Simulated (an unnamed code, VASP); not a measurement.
# One calculation of I, two programs

The input INCAR:

```
SYSTEM = I
PREC = Accurate
ENCUT = 520
EDIFF = 1E-6
ISMEAR = -1
SIGMA = 0.05
LREAL = .FALSE.
LASPH = .TRUE.
NELM = 100
ALGO = Normal
ISIF = 2
LWAVE = .FALSE.
LCHARG = .FALSE.
GGA = PE
NBANDS = 22
```

The input KPOINTS:

```
regular mesh
0
G
  7 7 3
  0 0 0
```

File POSCAR:

```
I
1.0
    3.6591087810     -2.4108815219      0.0000000000
    3.6591087810      2.4108815219      0.0000000000
    0.0000000000      0.0000000000      9.8582991087
I
4
Direct
    0.6493000000      0.3507000000      0.3844000000
    0.1493000000      0.8507000000      0.1156000000
    0.3507000000      0.6493000000      0.6156000000
    0.8507000000      0.1493000000      0.8844000000
```

Contents of input.yaml:

```yaml
crystal:
  lattice:
    - [3.659108781, -2.4108815219, 0.0]
    - [3.659108781, 2.4108815219, 0.0]
    - [0.0, 0.0, 9.8582991087]
  atoms:
    - { symbol: I, position: [0.6493, 0.3507, 0.3844] }
    - { symbol: I, position: [0.1493, 0.8507, 0.1156] }
    - { symbol: I, position: [0.3507, 0.6493, 0.6156] }
    - { symbol: I, position: [0.8507, 0.1493, 0.8844] }
kpoints:
  mp_grid: { grid: [7, 7, 3] }
scf:
  occupations: { method: fermi_dirac, width: 0.05 }
hamiltonian:
  xc: pbe
  pseudopotentials: { kind: all_electron, lapw: { basis_error: 0.001 } }
output:
  forces: true
  stress: true
  eigenvalues: true
```

Change from the starting cell: volume scaled by 1.02.

Alike in both runs: task single point; functional PBE; k mesh 7 × 7 × 3; occupations fermi-dirac, width 0.05 eV; no spin polarisation.

|  | VASP | unnamed code |
| --- | --- | --- |
| version | VASP 6.6.1 | unnamed code |
| potentials or method | VASP PAW PBE potentials, release 64 (I), cutoff 520 eV | all-electron LAPW, scalar-relativistic |

VASP gave:

- gap on the k mesh at the Fermi level (eV): 1.29
- least direct gap on the mesh (eV): 1.36
- pressure (GPa): 1.2
- traceless stress, the component that is largest in VASP (GPa): 0.50
- rms of the force components (eV/Å): 0.388

Which values does the unnamed code return?

gap on the k mesh at the Fermi level (eV): 1.30; least direct gap on the mesh (eV): 1.37; pressure (GPa): 1.2; traceless stress, the component that is largest in VASP (GPa): 0.52; rms of the force components (eV/Å): 0.394.

Atom by atom the forces differ by 0.006 eV/Å (rms over components). The unnamed code ran all-electron here, and VASP with PAW potentials.

Spin-orbit coupling is off throughout.

Cost of the runs:

|  | VASP | unnamed code |
| --- | --- | --- |
| wall time | not given | 27 s |
| run on | 1 core | 2 threads |
| processor | Intel Xeon Platinum 8259CL (Skylake/Cascade Lake) | Arm Neoverse V2 |
| launch command | `mpirun -np 1 vasp_std > vasp.out` | `dft run input.yaml --threads 2 --pin off --max-ram 6144MiB --backend cpu --events-out ev --progress --plain --runs-dir out` |

Each run was timed once on a shared host, so it is rough. A run may also have computed things that aren't shown. The unnamed code was a development build. These times show the scale of the cost.
